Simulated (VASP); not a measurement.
Input of a VASP 6.6.1 run:

Contents of INCAR:

```
SYSTEM = TiW3
  PREC = Accurate
  ENCUT = 520
  EDIFF = 1E-6
  ISMEAR = 0
  SIGMA = 0.1
  LREAL = .FALSE.
  LASPH = .TRUE.
  NELM = 80
  ALGO = Normal
  ISIF = 2
  LWAVE = .FALSE.
  LCHARG = .FALSE.
  GGA = PE
  NBANDS = 35
```

Contents of KPOINTS:

```
regular mesh
0
G
  4 4 4
  0 0 0
```

Contents of POSCAR:

```
TiW3
1.0
    4.0463432800      0.0000000000      0.0000000000
    0.0000000000      4.0463432800      0.0000000000
    0.0000000000      0.0000000000      4.0463432800
Ti W
1 3
Direct
    0.0000000000      0.0000000000      0.0000000000
    0.5000000000      0.0000000000      0.5000000000
    0.5000000000      0.5000000000      0.0000000000
    0.0000000000      0.5000000000      0.5000000000
```

Potentials or basis: VASP PAW PBE potentials, release 64 (Ti_sv, W_sv).

Run with:

```sh
$ cat potpaw_PBE.64/Ti_sv/POTCAR potpaw_PBE.64/W_sv/POTCAR > POTCAR
$ mpirun -np 1 vasp_std > vasp.out
```

Predict the pressure.

-1.3 GPa.

Predict the band gap on the k mesh.

zero (bands 27 and 28 overlap by 3.13 eV).

Caveat: the k points lie up to 0.39 Å⁻¹ apart, too coarse for converged energies and pressures of a metal; spin-orbit coupling is left out, which moves the levels of the heavy elements.

Time and hardware: the PBE single point behind this (4 atoms in its input) took 30 s of wall time on one MPI rank of virtual AMD Turin. The host was shared with other jobs.
